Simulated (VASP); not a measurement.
Runs of VASP 6.6.1 on In. The structure is that of space group Fd-3m (No. 227), or close to it. The cells are those of the table. This isn't the form of In at room conditions, which is tetragonal.

| level | cell | smearing | gap on the mesh (eV) | pressure (GPa) |
| --- | --- | --- | --- | --- |
| PBEsol | a = 4.237 Å, angles 60.0°, 2 atoms | fermi-dirac 0.08 eV | none | (b) |
| RPBE | a = 3.734 Å, angles 60.0°, 2 atoms | fermi-dirac 0.08 eV | none | 105.2 |
| revPBE | a = 3.558 Å, angles 60.0°, 2 atoms | methfessel-paxton 0.001 eV | none | (a) |
| PBEsol | a = 4.381 Å, angles 60.0°, 2 atoms | fermi-dirac 0.08 eV | none | 7.5 |
| PBEsol | a = 3.916 Å, angles 60.0°, 2 atoms | tetrahedron | none | 52.6 |

Alike in all rows: task single point; potentials or basis VASP PAW PBE potentials, release 64 (In_d); no spin polarisation; k mesh 10 × 10 × 10; cutoff (eV) 500.

Question: Estimate the missing entries.

Answer: (a) 176.5; (b) 15.4.

Caveats: the cell stands under pressure; the PAW data sets were made with another functional, which shifts forces and pressure a little; spin-orbit coupling is left out, which moves the levels of the heavy elements; tetrahedron occupations give inexact forces and stress in metals (at least some runs).

A k mesh can miss the band edges, and the runs leave out spin-orbit coupling on In.

A gap of «none» marks levels without a gap at the run's occupations.

Wall-clock times with 2 atoms in the input: PBEsol single point (3 runs), 23 to 29 s each; revPBE single point, 27 s; RPBE single point, 28 s. They ran on one MPI rank of Intel Xeon 8481C. Launch command: `mpirun -np 1 vasp_std > vasp.out`. This isn't a like-for-like benchmark. The hosts were shared, so the times are rough.
